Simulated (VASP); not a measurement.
Input of a VASP 6.6.1 run:

INCAR

```
SYSTEM = ScTl3SbBr3
PREC = Accurate
ENCUT = 500
EDIFF = 1E-6
ISMEAR = 0
SIGMA = 0.15
LREAL = .False.
LASPH = .True.
NELM = 120
ALGO = Normal
ISIF = 2
LWAVE = .False.
LCHARG = .True.
GGA = PE
LELF = .True.
LVHAR = .True.
NBANDS = 48
GGA_COMPAT = .False.
```

The input KPOINTS:

```
Automatic mesh
0
Gamma
  2 2 2
  0 0 0
```

Contents of POSCAR:

```
ScTl3SbBr3
1.0
    6.7182464567      0.0000000029      0.0000000000
   -3.3591232309      5.8181720990      0.0000000000
    0.0000000000      0.0000000000      6.3682990101
Sc Tl Sb Br
1 3 1 3
Direct
    0.0000000000      0.0000000000      0.5000000000
    0.5029563474      0.0000000000      0.5000000000
    0.0000000000      0.5029563474      0.5000000000
    0.4970436526      0.4970436526      0.5000000000
    0.0000000000      0.0000000000      0.0000000000
    0.4078582555      0.0000000000      0.0000000000
    0.0000000000      0.4078582555      0.0000000000
    0.5921417445      0.5921417445      0.0000000000
```

Potentials or basis: VASP PAW PBE potentials, release 64 (Sc_sv, Tl_d, Sb, Br).

Run with:

```console
$ cat potpaw_PBE.64/Sc_sv/POTCAR potpaw_PBE.64/Tl_d/POTCAR potpaw_PBE.64/Sb/POTCAR potpaw_PBE.64/Br/POTCAR > POTCAR
$ mpirun -np 1 vasp_std > vasp.out
```

(1) Predict the band gap on the k mesh.

(2) What does it give for the largest force?

(3) Estimate the pressure.

## Answers

(1) zero (bands 38 and 39 overlap by 0.65 eV).

(2) 0.019 eV/Å.

(3) 0.0 GPa.

Caveat: the k points lie up to 0.54 Å⁻¹ apart, too coarse for converged energies and pressures of a metal; spin-orbit coupling is left out, which moves the levels of the heavy elements.

Timing: the PBE single point behind this (8 atoms in its input) took 87 s of wall time on one MPI rank of Intel Xeon 8481C. The host was shared with other jobs, which can slow a run.
